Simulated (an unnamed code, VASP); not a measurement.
**LiAs5: VASP beside the unnamed code**

```
Li As
1.0
     6.46358    0.00000    0.00000
    -3.23179    5.59762    0.00000
     0.00000    0.00000    6.56911
Li As
2 10
Cartesian
  0.0000 0.0000 0.0000
  0.0000 0.0000 3.2846
  2.1847 0.0000 1.6423
  -1.0924 1.8920 1.6423
  2.1394 3.7056 1.6423
  4.2789 0.0000 4.9268
  -2.1394 3.7056 4.9268
  1.0924 1.8920 4.9268
  0.0000 3.7317 0.0000
  3.2318 1.8659 3.2846
  3.2318 1.8659 0.0000
  0.0000 3.7317 3.2846
```

Alike in both runs: functional PBE; k mesh 6 × 6 × 4; occupations gaussian, width 0.1 eV; no spin polarisation.

The unnamed code relaxed the structure, and its values are those at the end. VASP's run is a single point on that final structure, the one shown.

```csv
,VASP,unnamed code
version,VASP 6.6.1,unnamed code
potentials or method,"VASP PAW PBE potentials, release 64 (Li_sv, As)","scalar-relativistic, plane waves, PAW"
plane-wave cutoff (eV),520,420
valence electrons in the cell,56,156
```

The unnamed code gave:

```
gap on the k mesh at the Fermi level (eV) : none
rms of the force components (eV/Å)        : 0.002
```

Q: What did VASP give for the same quantities?

A: gap on the k mesh at the Fermi level (eV): none; rms of the force components (eV/Å): 0.006.

A gap of «none» marks a metal or a gap that the smearing closes. VASP's potentials hold 56 valence electrons a cell and the unnamed code's 156, so a difference there can come from the potentials and not from the codes.

Noted on VASP's run: the cutoff is under 1.25 times that of the potentials, so the pressure is a little rough.

Cost of the runs:

|  | VASP | unnamed code |
| --- | --- | --- |
| wall time | not given | 7.0 min |
| run on | 1 core | 1 thread |
| processor | virtual AMD Turin | Intel Xeon at 2.5 GHz (Skylake/Cascade Lake) |
| launch command | `mpirun -np 1 vasp_std > vasp.out` | `dft run input.yaml --threads 1 --pin off --max-ram 2560MiB --backend cpu --events-out ev --progress --plain --runs-dir out` |

Each time is that of a single run on a host shared with other jobs, which can slow it. The unnamed code's time covers its whole relaxation, of 11 steps. The unnamed code was a development build. These times show the scale of the cost.
